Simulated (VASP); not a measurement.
Write the native input for VASP 6.6.1 that does the following.

```yaml
Task: single point
Functional: PBE
Potentials_or_basis: VASP PAW PBE potentials, release 64 (Si, O)
Cutoff: 520 eV
k_mesh: 2 × 2 × 2, shifted
Occupations: fermi-dirac, width 0.1293 eV
Spin: no spin polarisation
Dipole_correction: no
Further_INCAR_settings: ALGO = Normal; EDIFF = 1e-06; NBANDS = 82
```

The structure of SiO2 lies in POSCAR:

```
SiO2
1.0
    5.0928874854     -5.0928874854      0.0000000000
   -5.0928874854     -5.0928874854      0.0000000000
    0.0000000000      0.0000000000     -7.4758814772
Si O
8 16
Direct
   -0.0527223507      0.4038968082      0.5315576514
    0.4476209236      0.4523854113      0.0114929591
    0.4661495089     -0.0548404026      0.4705684555
   -0.0853960550     -0.1172133690      0.0144065954
    0.7109727066      0.2124341060      0.2159160769
    0.2055840627      0.1373653948      0.8040467226
    0.2000111927      0.6660456391      0.2786948946
    0.6605717306      0.6441853486      0.7302611761
    0.8072472663      0.0454609493      0.1094175988
    0.3411733530      0.0337322394      0.6512985813
    0.3556963521      0.5488600540      0.1897364216
    0.7575197785      0.4539130320      0.6316766811
    0.8756488363      0.2924494217      0.3431596672
    0.2668513695      0.3000822234      0.9561639014
    0.2944627197      0.8429643326      0.3830569022
    0.7969740175      0.7072243419      0.9036139779
    0.6567340256      0.3582296890      0.0565518596
    0.0836639335      0.2910072143      0.6715229522
    0.0500657045      0.7831162600      0.1605759807
    0.6025396219      0.7847721968      0.5407572354
    0.5634203599      0.1079816708      0.3561459619
    0.0524216372     -0.0223131770      0.8417729761
    0.0706357643      0.5699020464      0.4474701760
    0.4730533527      0.6028852019      0.8623808469
```

This cell differs from its parent crystal: dynamics (nvt langevin) at 1500 K, volume x 1.04, from the last frame before.

These files were run (other wordings do the same):

INCAR

```
SYSTEM = SiO2
ALGO = Normal
EDIFF = 1E-6
ENCUT = 520
GGA = PE
GGA_COMPAT = .False.
ISIF = 2
ISMEAR = -1
LASPH = .True.
LCHARG = .False.
LREAL = .False.
LWAVE = .False.
NBANDS = 82
NELM = 120
PREC = Accurate
SIGMA = 0.1293
```

KPOINTS

```
Automatic mesh
0
Gamma
  2 2 2
  0.5 0.5 0.5
```

Potentials or basis: VASP PAW PBE potentials, release 64 (Si, O).

Run with:

```bash
$ cat potpaw_PBE.64/Si/POTCAR potpaw_PBE.64/O/POTCAR > POTCAR
$ mpirun -np 1 vasp_std > vasp.out
```

It gave:

```yaml
Pressure: -5.4 GPa
Largest_force: 5.665 eV/Å
Band_gap_on_the_k_mesh: 4.60 eV (least direct gap 4.62 eV)
```

Caveat: the stress differs along the axes, from -9 to -3 GPa; the atoms stand as in a frame of molecular dynamics; a shifted mesh leaves out Γ, where band edges can lie; forces of over 1 eV/Å act on the atoms, so gaps and moduli don't describe the material at rest.

It took 5.5 min on 1 thread of Oxide Virtual Turin-like Processor, on a shared host, peak memory 0.39 GiB.
